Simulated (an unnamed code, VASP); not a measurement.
**One calculation of W, two programs**

INCAR

```
SYSTEM = W
  PREC = Accurate
  ENCUT = 520
  EDIFF = 1E-6
  ISMEAR = 0
  SIGMA = 0.15
  LREAL = .FALSE.
  LASPH = .TRUE.
  NELM = 100
  ALGO = Fast
  ISIF = 2
  LWAVE = .FALSE.
  LCHARG = .FALSE.
  GGA = CA
  NBANDS = 13
```

Contents of KPOINTS:

```
Automatic mesh
0
G
  20 20 20
  0 0 0
```

POSCAR

```
W
1.0
   -1.4634872275      1.5367164717      1.5367164717
    1.5367164717     -1.4634872275      1.5367164717
    1.5367164717      1.5367164717     -1.4634872275
W
1
Direct
    0.0000000000      0.0000000000      0.0000000000
```

Input for the unnamed code:

```yaml
crystal:
  lattice:
    - [-1.4634872275, 1.5367164717, 1.5367164717]
    - [1.5367164717, -1.4634872275, 1.5367164717]
    - [1.5367164717, 1.5367164717, -1.4634872275]
  atoms:
    - { symbol: W, position: [0.0, 0.0, 0.0] }
basis:
  ecutwfc: 420
kpoints:
  mp_grid: { grid: [20, 20, 20] }
hamiltonian:
  xc: lda
  pseudopotentials: { kind: paw, paw: { folder: soft_1 } }
scf:
  occupations: { method: gaussian, width: 0.15 }
output:
  forces: true
  stress: true
  eigenvalues: true
```

Change from the starting cell: equal engineering shear yz, xz and xy +0.0467, equal normal strain along x, y and z -0.0200.

Alike in both runs: task single point; functional LDA; k mesh 20 × 20 × 20; occupations gaussian, width 0.15 eV; no spin polarisation.

```csv
,VASP,unnamed code
version,VASP 6.6.1,unnamed code
potentials or method,"VASP PAW LDA potentials, release 64 (W_sv)","scalar-relativistic, plane waves, PAW"
plane-wave cutoff (eV),520,420
valence electrons in the cell,14,14
```

```tsv
	VASP	unnamed code	unnamed code less VASP
gap on the k mesh at the Fermi level (eV)	none	none	-
pressure (GPa)	27.4	24.8	-2.54
traceless stress, the component that is largest in VASP (GPa)	-7.69	-7.53	+0.159
```

The unnamed code warns that its potentials were made for another functional, while VASP's fit it. LDA's correlation is that of Perdew and Zunger in VASP and of Perdew and Wang (1992) in the unnamed code. A gap of «none» marks a metal or a gap that the smearing closes.

Spin-orbit coupling is off throughout.

Cost of the runs:

- unnamed code: 7.9 s of wall time on 1 thread of an Arm Neoverse V1, started by `dft run input.yaml --threads 1 --pin off --max-ram 2048MiB --backend cpu --events-out ev --progress --plain --runs-dir out`.

Each run was timed once on a host shared with other jobs, which can slow it. A run may also have computed things that aren't shown. The unnamed code was a development build. These times show the scale of the cost.
